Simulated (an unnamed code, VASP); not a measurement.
## KAl: VASP beside the unnamed code

File INCAR:

```
ALGO     = Fast           # electronic algorithm
EDIFF    = 1E-6           # SCF threshold, eV
EDIFFG   = -0.04          # ionic threshold
ENCUT    = 600            # plane-wave cutoff, eV
GGA      = PE             # functional
IBRION   = 2              # ionic algorithm
ISIF     = 3              # what is computed and relaxed
ISMEAR   = 0              # smearing method
LASPH    = True           # aspherical terms in the spheres
LCHARG   = False          # write CHGCAR
LREAL    = False          # projectors in reciprocal space
LWAVE    = False          # write WAVECAR
NELM     = 60             # most SCF steps
NSW      = 90             # ionic steps
PREC     = Accurate       # precision mode
SIGMA    = 0.1            # smearing width, eV
```

File KPOINTS:

```
k-points
0
Gamma
  6 6 6
```

The input POSCAR:

```
KAl
1.0
    3.7159064500      0.0000000000      0.0000000000
    0.0000000000      3.7159064500      0.0000000000
    0.0000000000      0.0000000000      3.7159064500
K Al
1 1
Direct
    0.5000000000      0.5000000000      0.5000000000
    0.0000000000      0.0000000000      0.0000000000
```

Input for the unnamed code:

```yaml
crystal:
  lattice:
    - [3.71590645, 0.0, 0.0]
    - [0.0, 3.71590645, 0.0]
    - [0.0, 0.0, 3.71590645]
  atoms:
    - { symbol: K, position: [0.5, 0.5, 0.5] }
    - { symbol: Al, position: [0.0, 0.0, 0.0] }
basis:
  ecutwfc: 420
kpoints:
  mp_grid: { grid: [6, 6, 6] }
hamiltonian:
  xc: pbe
scf:
  occupations: { method: gaussian, width: 0.1 }
  lower_state_search: "off"
output:
  forces: true
  stress: true
  eigenvalues: true
relax:
  adjacent_minimum: "off"
  f_tol: 0.04
  max_steps: 70
  cell: { stress_tol: 0.4 }
```

Change from the starting cell: species swapped into the TmIr type (Pm-3m, No. 221).

Alike in both runs: task relaxation of cell and atoms; functional PBE; k mesh 6 × 6 × 6; occupations gaussian, width 0.1 eV; no spin polarisation.

|  | VASP | unnamed code |
| --- | --- | --- |
| version | VASP 6.6.1 | unnamed code |
| potentials or method | VASP PAW PBE potentials, release 64 (K_sv, Al) | scalar-relativistic, plane waves, PAW |
| plane-wave cutoff (eV) | 600 | 420 |
| valence electrons in the cell | 12 | 12 |

The unnamed code gave:

- gap on the k mesh at the Fermi level, each at its own relaxed structure (eV): none
- relaxed volume (Å³/atom): 34.83
- relaxed length of the cell vector where the two differ most in proportion (Å): 4.115

Q: What did VASP give for the same quantities?

A: gap on the k mesh at the Fermi level, each at its own relaxed structure (eV): none; relaxed volume (Å³/atom): 35.31; relaxed length of the cell vector where the two differ most in proportion (Å): 4.133.

A gap of «none» marks a metal or a gap that the smearing closes.

Noted on VASP's run: the volume moved by over 15 %.

Time and hardware:

|  | VASP | unnamed code |
| --- | --- | --- |
| wall time | not given | 2.3 s |
| run on | 1 core | 1 thread |
| processor | Intel Xeon Platinum 8488C (Sapphire Rapids) | AMD EPYC 9R45 (Zen 5) |
| launch command | `mpirun -np 1 vasp_std > vasp.out` | `dft run input.yaml --threads 1 --pin off --max-ram 2048MiB --backend cpu --events-out ev --progress --plain --runs-dir out` |

Each time is that of a single run on a host shared with other jobs, which can slow it. The unnamed code's time covers its whole relaxation, of 5 steps. The unnamed code was a development build. These times show the scale of the cost.
